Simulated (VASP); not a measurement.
AlN, 16 atoms in the cell. The typed cell holds 16 atoms: a = 6.260 Å, b = 6.260 Å, c = 5.017 Å, α = 90.00°, β = 90.00°, γ = 120.00°. 

- Program: VASP 6.6.1
- Task: single point
- Functional: PBE
- Potentials or basis: VASP PAW PBE potentials, release 64 (Al, N)
- Cutoff: 600 eV
- k mesh: 1 × 1 × 2
- Occupations: fermi-dirac, width 0.01 eV
- Spin: no spin polarisation
- Dipole correction: no
- Further INCAR settings: ALGO = Normal; EDIFF = 1e-06; NBANDS = 46

Potentials or basis: VASP PAW PBE potentials, release 64 (Al, N).

Launch:

```bash
$ cat potpaw_PBE.64/Al/POTCAR potpaw_PBE.64/N/POTCAR > POTCAR
$ mpirun -np 1 vasp_std > vasp.out
```

Hardware: 1 thread of Intel Xeon 8481C (shared host).

Q: How long does it take, and how much memory?

A: It took 45 s on 1 thread of Intel Xeon 8481C (shared host), peak memory 0.29 GiB. Counts: scf iterations 14, k points 2.
